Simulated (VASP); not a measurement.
## ZnH2: single point with PBE

The system is ZnH2.

```
Zn H
1.0
     0.00000    2.28009    2.28009
     2.28009    0.00000    2.28009
     2.28009    2.28009    0.00000
Zn H
1 2
Direct
  0.75000 0.75000 0.75000
  0.00000 0.00000 0.00000
  0.25000 0.25000 0.25000
```

| Property | Result |
| --- | --- |
| Program | VASP 6.6.1 |
| Task | single point |
| Functional | PBE |
| Potentials or basis | VASP PAW PBE potentials, release 64 (Zn, H) |
| Cutoff | 500 eV |
| k mesh | 18 × 18 × 18 |
| Occupations | gaussian, width 0.1 eV |
| Spin | no spin polarisation |

```json
{
  "Pressure": "0.1 GPa",
  "Band gap on the k mesh": "zero (bands 7 and 8 overlap by 4.40 eV)"
}
```

Levels at points of the mesh, in eV from the Fermi level:
```
           k point  band 4  band 5  band 6  band 7  band 8  band 9  band 10  band 11
(0.00, 0.00, 0.00)   -7.38   -7.17   -7.17    3.29    7.96   10.94    10.94    10.94
(0.50, 0.00, 0.00)   -7.05   -7.05   -6.70   -4.13    3.18    9.08     9.08    11.08
(0.50, 0.50, 0.00)   -7.02   -7.02   -4.90   -3.35    2.78    4.24     4.24     4.70
```

Run time: 26 s on 1 thread of Intel Xeon 8481C (shared host), peak memory 0.18 GiB.
